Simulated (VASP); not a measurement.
# Ni (Fm-3m) in VASP: further runs

Ni is run at these levels: r2SCAN; tasks: single point.

All numbers are computed with VASP 6.6.1; they aren't measurements. Logs are shortened: lines on timing, memory, paths and dates and some standing lists are left out, and cuts for length are marked.

## Step 1: The cell of the first run

The structure is cubic, space group Fm-3m (No. 225). The conventional cell has a = 3.466 Å, b = 3.466 Å, c = 3.466 Å, α = 90.00°, β = 90.00°, γ = 90.00°. Within 3.2 Å of Ni (site symmetry m-3m) lie 12 Ni at 2.45 Å.

## Step 2: Single point, r2SCAN

The input, POSCAR:

```
Ni
1.0
    0.0000000000      1.7330608651      1.7330608651
    1.7330608651      0.0000000000      1.7330608651
    1.7330608651      1.7330608651      0.0000000000
Ni
1
Direct
    0.0000000000      0.0000000000      0.0000000000
```

The input, INCAR.step1:

```
SYSTEM = Ni
  ALGO = Normal
  EDIFF = 1E-4
  ENCUT = 520
  GGA = PE
  ISMEAR = 0
  LASPH = .TRUE.
  LCHARG = .FALSE.
  LREAL = .FALSE.
  LWAVE = .TRUE.
  NBANDS = 11
  NELM = 80
  PREC = Accurate
  SIGMA = 1.0
```

The input, INCAR.step2:

```
SYSTEM = Ni
  ALGO = Normal
  EDIFF = 1E-6
  ENCUT = 520
  ISIF = 2
  ISMEAR = 0
  ISTART = 1
  LASPH = .TRUE.
  LCHARG = .FALSE.
  LMIXTAU = .TRUE.
  LREAL = .FALSE.
  LWAVE = .FALSE.
  METAGGA = R2SCAN
  NBANDS = 11
  NELM = 80
  PREC = Accurate
  SIGMA = 1.0
```

The input, KPOINTS:

```
k-points
0
G
  15 15 15
  0 0 0
```

Potentials or basis: VASP PAW PBE potentials, release 64 (Ni).

On the command line:

```console
$ cat potpaw_PBE.64/Ni/POTCAR > POTCAR
$ cp INCAR.step1 INCAR
$ mpirun -np 1 vasp_std > vasp.out
$ cp INCAR.step2 INCAR
$ mpirun -np 1 vasp_std > vasp.out
```

OUTCAR:

```text
SYSTEM = Ni
   EDIFF = 1E-6
   ENCUT = 520
   ISIF = 2
   ISMEAR = 0
   ISTART = 1
   LASPH = .TRUE.
   LREAL = .FALSE.
   METAGGA = R2SCAN
   NELM = 80
   PREC = Accurate

 ion  position               nearest neighbor table
   1  0.000  0.000  0.000-

  LATTYP: Found a face centered cubic cell.
 ALAT       =     3.4661217302

  Lattice vectors:

 A1 = (   0.0000000000,   1.7330608651,   1.7330608651)
 A2 = (   1.7330608651,   0.0000000000,   1.7330608651)
 A3 = (   1.7330608651,   1.7330608651,   0.0000000000)

Analysis of symmetry for initial positions (statically):
=====================================================================
 Subroutine PRICEL returns:
 Original cell was already a primitive cell.

 Routine SETGRP: Setting up the symmetry group for a
 face centered cubic supercell.

 Subroutine GETGRP returns: Found 48 space group operations
 (whereof 48 operations were pure point group operations)
 out of a pool of 48 trial point group operations.

The static configuration has the point symmetry O_h .

Analysis of symmetry for dynamics (positions and initial velocities):
=====================================================================
 Subroutine PRICEL returns:
 Original cell was already a primitive cell.

 Routine SETGRP: Setting up the symmetry group for a
 face centered cubic supercell.

 Subroutine GETGRP returns: Found 48 space group operations
 (whereof 48 operations were pure point group operations)
 out of a pool of 48 trial point group operations.

The dynamic configuration has the point symmetry O_h .

 Subroutine INISYM returns: Found 48 space group operations
 (whereof 48 operations are pure point group operations),
 and found     1 'primitive' translations

----------------------------------------------------------------------------------------

                                     Primitive cell

  volume of cell :      10.4105

  direct lattice vectors                    reciprocal lattice vectors
     0.000000000  1.733060865  1.733060865    -0.288506890  0.288506890  0.288506890
     1.733060865  0.000000000  1.733060865     0.288506890 -0.288506890  0.288506890
     1.733060865  1.733060865  0.000000000     0.288506890  0.288506890 -0.288506890

  length of vectors
     2.450918180  2.450918180  2.450918180     0.499708591  0.499708591  0.499708591

[... 77 lines left out ...]
   NELM   =     80;   NELMIN=  2; NELMDL=  0     # of ELM steps
   EDIFF  = 0.1E-05   stopping-criterion for ELM
   LREAL  =      F    real-space projection
   EDIFFG = 0.1E-04   stopping-criterion for IOM
   NSW    =      0    number of steps for IOM
   IBRION =     -1    ionic relax: 0-MD 1-quasi-New 2-CG
   NFREE  =      0    steps in history (QN), initial steepest desc. (CG)
   ISIF   =      2    stress and relaxation
   ISYM   =      2    0-nonsym 1-usesym 2-fastsym
   POTIM  = 0.5000    time-step for ionic-motion
   TEBEG  =    0.0;   TEEND  =   0.0 temperature during run
   PSTRESS=    0.0 pullay stress
   NELECT =      10.0000    total number of electrons
   NUPDOWN=      -1.0000    fix difference up-down
   EMIN   =  10.00;   EMAX   =-10.00  energy-range for DOS
   EFERMI =   0.00;   METHOD = LEGACY
   ISMEAR =     0;   SIGMA  =   1.00  broadening in eV -4-tet -1-fermi 0-gaus
   EFERMI_NEDOS =   21; number of points for ismear=-14 and -15
   IALGO  =     38    algorithm
   IMIX   =      4    mixing-type and parameters
     AMIX     =   0.40;   BMIX     =  1.00
     AMIX_MAG =   1.60;   BMIX_MAG =  1.00
  volume/ion in A,a.u.               =      10.41        70.25
  Fermi-wavevector in a.u.,A,eV,Ry     =   1.615292  3.052459 35.499885  2.609168
  Thomas-Fermi vector in A             =   2.710063
   LORBIT       =      0    0 simple, 1 ext, 2 COOP (PROOUT), +10 PAW based schemes
   METAGGA = R2SCAN    functional components
   LHFCALC =     F    Hartree Fock is set to
   AEXX    =    0.0000 exact exchange contribution
   IVDW    =     0    specifies the selected vdW correction
   LEPSILON=     F    determine dielectric tensor
   LRPA    =     F    only Hartree local field effects (RPA)
 non-spin polarized calculation
 Gauss-broadening in eV      SIGMA  =   1.00
  energy-cutoff  :      520.00
  volume of cell :       10.41
 maximum number of plane-waves:       295
   NGX =  9   NGY =  9   NGZ =  9

 number of electron       9.9999994 magnetization

 Free energy of the ion-electron system (eV)
  ---------------------------------------------------
  ext. energy  EPLUGINS =         0.00000000
  ---------------------------------------------------
  free energy    TOTEN  =       -12.25575350 eV

  energy without entropy =      -11.58640255  energy(sigma->0) =      -11.92107803

 E-fermi :   9.8789     XC(G=0): -14.6729

 val. band max:        9.8684854164   @ k =   0.4000   0.3333   0.0667
 cond. band min:       9.8897626991   @ k =   0.4000   0.2667   0.0667
 fundamental gap:      0.0212772827
 Fermi energy:         9.8788683194

 k-point     1 :       0.0000    0.0000    0.0000
  band No.  band energies     occupation
      1       0.1220      2.00000
      2       7.5735      1.99889
      3       7.5736      1.99889
      4       7.5736      1.99889
      5       8.7158      1.89998
      6       8.7158      1.89998
      7      34.7619      0.00000
      8      39.4403      0.00000
      9      39.4403      0.00000
     10      39.4405      0.00000
     11      42.3355      0.00000
[... 309 lines left out ...]
 k-point    24 :       0.2000    0.1333    0.0000
  band No.  band energies     occupation
      1       1.7329      2.00000
      2       7.0309      1.99994
      3       7.9431      1.99381
      4       7.9913      1.99240
      5       8.3492      1.96948
      6       8.9128      1.82814
      7      30.8626      0.00000
      8      33.7939      0.00000
      9      33.8951      0.00000
     10      36.4308      0.00000
     11      41.8549      0.00000

 [... further k-points ...]
[... 5 lines left out ...]
  --------------------------------------------------------------------------------------
  -------------------------------------------------------------------------------------
  Total        0.3185128      0.3185128      0.3185128     -0.0000000      0.0000000     -0.0000000
  in kB       49.0191830     49.0191830     49.0191830     -0.0000000      0.0000000     -0.0000000
  external PRESSURE =      49.0191830 kB  Pullay stress =       0.0000000 kB

 VOLUME and BASIS-vectors are now :
 -----------------------------------------------------------------------------
  energy-cutoff  :      520.00
  volume of cell :       10.41
      direct lattice vectors                 reciprocal lattice vectors
     0.000000000  1.733060865  1.733060865    -0.288506890  0.288506890  0.288506890
     1.733060865  0.000000000  1.733060865     0.288506890 -0.288506890  0.288506890
     1.733060865  1.733060865  0.000000000     0.288506890  0.288506890 -0.288506890

 POSITION                                       TOTAL-FORCE (eV/Angst)
 -----------------------------------------------------------------------------------
      0.00000      0.00000      0.00000         0.000000      0.000000      0.000000
 -----------------------------------------------------------------------------------
    total drift:                                0.000000     -0.000000     -0.000000

  FREE ENERGIE OF THE ION-ELECTRON SYSTEM (eV)
  ---------------------------------------------------
  free  energy   TOTEN  =       -12.2557535048 eV

  energy  without entropy=      -11.5864025543  energy(sigma->0) =      -11.92107803
```

OUTCAR.step1:

```text
SYSTEM = Ni
   EDIFF = 1E-4
   ENCUT = 520
   GGA = PE
   ISMEAR = 0
   LASPH = .TRUE.
[... 555 lines left out ...]
 -----------------------------------------------------------------------------------
      0.00000      0.00000      0.00000        -0.000000     -0.000000      0.000000
 -----------------------------------------------------------------------------------
    total drift:                               -0.000000      0.000000     -0.000000

  FREE ENERGIE OF THE ION-ELECTRON SYSTEM (eV)
  ---------------------------------------------------
  free  energy   TOTEN  =        -5.8447560968 eV

  energy  without entropy=       -5.1612699134  energy(sigma->0) =       -5.50301301
```

Wall time 30 s (1 thread of Intel Xeon 6975P-C (Granite Rapids), shared host); peak memory 0.12 GiB.

Results:

```
Free energy            : -12.2558 eV
Pressure               : 4.9 GPa
Band gap on the k mesh : zero (bands 5 and 6 overlap by 1.08 eV)
```

Levels at points of the mesh, in eV from the Fermi level:
| k point | band 1 | band 2 | band 3 | band 4 | band 5 | band 6 | band 7 | band 8 | band 9 | band 10 |
| --- | --- | --- | --- | --- | --- | --- | --- | --- | --- | --- |
| (0.00, 0.00, 0.00) | -9.76 | -2.31 | -2.31 | -2.31 | -1.16 | -1.16 | 24.88 | 29.56 | 29.56 | 29.56 |

Caveat: the cell stands under pressure; so wide a smearing shifts energies and pressures; the PAW data sets were made with another functional, which shifts forces and pressure a little; the run has no spin polarisation. Spin polarisation is off, so any magnetic state and its effect on volume and gap are missing.

## Step 3: Single point, r2SCAN

POSCAR is that of step 2.

The input, INCAR.step1:

```
PREC = Accurate ; ENCUT = 520
ISMEAR = 1 ; SIGMA = 0.01
LREAL = False ; LASPH = True
NELM = 60 ; NBANDS = 11
GGA = PE ; ALGO = Normal
EDIFF = 1E-4 ; LWAVE = True
LCHARG = False
```

The input, INCAR.step2:

```
PREC = Accurate ; ENCUT = 520
EDIFF = 1E-7 ; ISMEAR = 1
SIGMA = 0.01 ; LREAL = False
LASPH = True ; NELM = 60
ALGO = Normal ; ISIF = 2
LWAVE = False ; LCHARG = True
METAGGA = R2SCAN ; LMIXTAU = True
LELF = True ; LVHAR = True
NBANDS = 11 ; ISTART = 1
```

The input, KPOINTS:

```
Automatic mesh
0
Gamma
  15 15 15
```

Potentials or basis: VASP PAW PBE potentials, release 64 (Ni).

On the command line:

```console
$ cat potpaw_PBE.64/Ni/POTCAR > POTCAR
$ cp INCAR.step1 INCAR
$ mpirun -np 1 vasp_std > vasp.out
$ cp INCAR.step2 INCAR
$ mpirun -np 1 vasp_std > vasp.out
```

It took 34 s on 1 thread of Intel Xeon 6975P-C (Granite Rapids), shared host; peak memory 0.12 GiB.

Results (log left out):

```
Free energy            : -11.8294 eV
Pressure               : -0.1 GPa
Band gap on the k mesh : zero (bands 5 and 6 overlap by 1.12 eV)
```

Levels at points of the mesh, in eV from the Fermi level:
```csv
k point,band 3,band 4,band 5,band 6,band 7,band 8
"(0.00, 0.00, 0.00)",-1.97,-1.97,-0.86,-0.86,25.18,29.85
```

Caveat: the PAW data sets were made with another functional, which shifts forces and pressure a little; the run has no spin polarisation. Spin polarisation is off, so any magnetic state and its effect on volume and gap are missing.

## Step 4: Single point, r2SCAN

POSCAR is that of step 3.

The input, INCAR.step1:

```
ALGO = Normal
EDIFF = 1E-4
ENCUT = 520
GGA = PE
ISMEAR = 1
LASPH = T
LCHARG = F
LREAL = F
LWAVE = T
NBANDS = 11
NELM = 60
PREC = Accurate
SIGMA = 0.03
```

The input, INCAR.step2:

```
ALGO = Normal
EDIFF = 1E-6
ENCUT = 520
ISIF = 2
ISMEAR = 1
ISTART = 1
LASPH = T
LCHARG = F
LMIXTAU = T
LREAL = F
LWAVE = F
METAGGA = R2SCAN
NBANDS = 11
NELM = 60
PREC = Accurate
SIGMA = 0.03
```

The input, KPOINTS:

```
k-points
0
Gamma
  15 15 15
```

Potentials or basis: VASP PAW PBE potentials, release 64 (Ni).

On the command line:

```console
$ cat potpaw_PBE.64/Ni/POTCAR > POTCAR
$ cp INCAR.step1 INCAR
$ mpirun -np 1 vasp_std > vasp.out
$ cp INCAR.step2 INCAR
$ mpirun -np 1 vasp_std > vasp.out
```

OUTCAR:

```text
EDIFF = 1E-6
   ENCUT = 520
   ISIF = 2
   ISMEAR = 1
   ISTART = 1
   LASPH = T
   LREAL = F
   METAGGA = R2SCAN
   NELM = 60
   PREC = Accurate

 ion  position               nearest neighbor table
   1  0.000  0.000  0.000-

  LATTYP: Found a face centered cubic cell.
 ALAT       =     3.4661217302

  Lattice vectors:

 A1 = (   0.0000000000,   1.7330608651,   1.7330608651)
 A2 = (   1.7330608651,   0.0000000000,   1.7330608651)
 A3 = (   1.7330608651,   1.7330608651,   0.0000000000)

Analysis of symmetry for initial positions (statically):
=====================================================================
 Subroutine PRICEL returns:
 Original cell was already a primitive cell.

 Routine SETGRP: Setting up the symmetry group for a
 face centered cubic supercell.

 Subroutine GETGRP returns: Found 48 space group operations
 (whereof 48 operations were pure point group operations)
 out of a pool of 48 trial point group operations.

The static configuration has the point symmetry O_h .

Analysis of symmetry for dynamics (positions and initial velocities):
=====================================================================
 Subroutine PRICEL returns:
 Original cell was already a primitive cell.

 Routine SETGRP: Setting up the symmetry group for a
 face centered cubic supercell.

 Subroutine GETGRP returns: Found 48 space group operations
 (whereof 48 operations were pure point group operations)
 out of a pool of 48 trial point group operations.

The dynamic configuration has the point symmetry O_h .

 Subroutine INISYM returns: Found 48 space group operations
 (whereof 48 operations are pure point group operations),
 and found     1 'primitive' translations

----------------------------------------------------------------------------------------

                                     Primitive cell

  volume of cell :      10.4105

[... 106 lines left out ...]
     AMIX_MAG =   1.60;   BMIX_MAG =  1.00
  volume/ion in A,a.u.               =      10.41        70.25
  Fermi-wavevector in a.u.,A,eV,Ry     =   1.615292  3.052459 35.499885  2.609168
  Thomas-Fermi vector in A             =   2.710063
   LORBIT       =      0    0 simple, 1 ext, 2 COOP (PROOUT), +10 PAW based schemes
   METAGGA = R2SCAN    functional components
   LHFCALC =     F    Hartree Fock is set to
   AEXX    =    0.0000 exact exchange contribution
   IVDW    =     0    specifies the selected vdW correction
   LEPSILON=     F    determine dielectric tensor
   LRPA    =     F    only Hartree local field effects (RPA)
 non-spin polarized calculation
 Methfessel and Paxton  Order N= 1 SIGMA  =   0.03
  energy-cutoff  :      520.00
  volume of cell :       10.41
 maximum number of plane-waves:       295
   NGX =  9   NGY =  9   NGZ =  9

 number of electron       9.9999995 magnetization

 Free energy of the ion-electron system (eV)
  ---------------------------------------------------
  ext. energy  EPLUGINS =         0.00000000
  ---------------------------------------------------
  free energy    TOTEN  =       -11.82950724 eV

  energy without entropy =      -11.82956277  energy(sigma->0) =      -11.82952575

 E-fermi :   9.5823     XC(G=0): -14.6563

 val. band max:        9.5796071822   @ k =  -0.4667   0.2000   0.0000
 cond. band min:       9.5961090510   @ k =   0.4667   0.1333   0.0000
 fundamental gap:      0.0165018688
 Fermi energy:         9.5822615547

 k-point     1 :       0.0000    0.0000    0.0000
  band No.  band energies     occupation
      1       0.1304      2.00000
      2       7.6120      2.00000
      3       7.6120      2.00000
      4       7.6120      2.00000
      5       8.7227      2.00000
      6       8.7227      2.00000
      7      34.7574      0.00000
      8      39.4307      0.00000
      9      39.4307      0.00000
     10      39.4309      0.00000
     11      42.3354      0.00000
[... 309 lines left out ...]
 k-point    24 :       0.2000    0.1333    0.0000
  band No.  band energies     occupation
      1       1.7411      2.00000
      2       7.0673      2.00000
      3       7.9754      2.00000
      4       8.0292      2.00000
      5       8.3627      2.00000
      6       8.9216      2.00000
      7      30.8652      0.00000
      8      33.7914      0.00000
      9      33.8990      0.00000
     10      36.4333      0.00000
     11      41.8500      0.00000

 [... further k-points ...]
[... 5 lines left out ...]
  --------------------------------------------------------------------------------------
  -------------------------------------------------------------------------------------
  Total       -0.0082508     -0.0082508     -0.0082508     -0.0000000      0.0000000     -0.0000000
  in kB       -1.2698013     -1.2698013     -1.2698013     -0.0000000      0.0000000     -0.0000000
  external PRESSURE =      -1.2698013 kB  Pullay stress =       0.0000000 kB

 VOLUME and BASIS-vectors are now :
 -----------------------------------------------------------------------------
  energy-cutoff  :      520.00
  volume of cell :       10.41
      direct lattice vectors                 reciprocal lattice vectors
     0.000000000  1.733060865  1.733060865    -0.288506890  0.288506890  0.288506890
     1.733060865  0.000000000  1.733060865     0.288506890 -0.288506890  0.288506890
     1.733060865  1.733060865  0.000000000     0.288506890  0.288506890 -0.288506890

 POSITION                                       TOTAL-FORCE (eV/Angst)
 -----------------------------------------------------------------------------------
      0.00000      0.00000      0.00000        -0.000000      0.000000      0.000000
 -----------------------------------------------------------------------------------
    total drift:                                0.000000      0.000000     -0.000000

  FREE ENERGIE OF THE ION-ELECTRON SYSTEM (eV)
  ---------------------------------------------------
  free  energy   TOTEN  =       -11.8295072384 eV

  energy  without entropy=      -11.8295627749  energy(sigma->0) =      -11.82952575
```

OSZICAR.step1:

```text
N       E                     dE             d eps       ncg     rms          rms(c)
DAV:   1     0.280255844286E+02    0.28026E+02   -0.50116E+03  2736   0.126E+03
DAV:   2    -0.553907152992E+01   -0.33565E+02   -0.31794E+02  2724   0.171E+02
DAV:   3    -0.644002105770E+01   -0.90095E+00   -0.89619E+00  2897   0.323E+01
DAV:   4    -0.644703153804E+01   -0.70105E-02   -0.70086E-02  2992   0.258E+00
DAV:   5    -0.644717189524E+01   -0.14036E-03   -0.14036E-03  2943   0.349E-01    0.101E+01
DAV:   6    -0.571844540722E+01    0.72873E+00   -0.14253E+01  3215   0.534E+01    0.549E+00
DAV:   7    -0.542542272376E+01    0.29302E+00   -0.23605E+00  3165   0.202E+01    0.185E+00
DAV:   8    -0.540773230127E+01    0.17690E-01   -0.24577E-02  3767   0.153E+00    0.503E-01
DAV:   9    -0.540596283571E+01    0.17695E-02   -0.23067E-03  3897   0.338E-01    0.797E-02
DAV:  10    -0.540597841436E+01   -0.15579E-04   -0.17962E-05  1626   0.600E-02
   1 F= -.54059784E+01 E0= -.54060079E+01  d E =0.883676E-04
```

It took 27 s on 1 thread of Intel Xeon 6975P-C (Granite Rapids), shared host; peak memory 0.13 GiB.

What came out:

```yaml
Free_energy: -11.8295 eV
Pressure: -0.1 GPa
Band_gap_on_the_k_mesh: zero (bands 5 and 6 overlap by 1.12 eV)
```

Caveat: the PAW data sets were made with another functional, which shifts forces and pressure a little; the run has no spin polarisation. Spin polarisation is off, so any magnetic state and its effect on volume and gap are missing.

## Step 5: Overview

```tsv
smearing	gap on the mesh (eV)	pressure (GPa)
gaussian 1 eV	none	4.9
methfessel-paxton 0.01 eV	none	-0.1
methfessel-paxton 0.03 eV	none	-0.1
```

Alike in all rows: task single point; level r2SCAN; potentials or basis VASP PAW PBE potentials, release 64 (Ni); no spin polarisation; cell as given; k mesh 15 × 15 × 15; cutoff (eV) 520.

Caveats: the PAW data sets were made with another functional, which shifts forces and pressure a little; the run has no spin polarisation; the cell stands under pressure (at least some runs); so wide a smearing shifts energies and pressures (at least some runs).

Total energies depend on the potentials used, so only differences within one code and one set of settings carry meaning.

The gap in the log of VASP goes by the Fermi energy; the results here count the filled bands.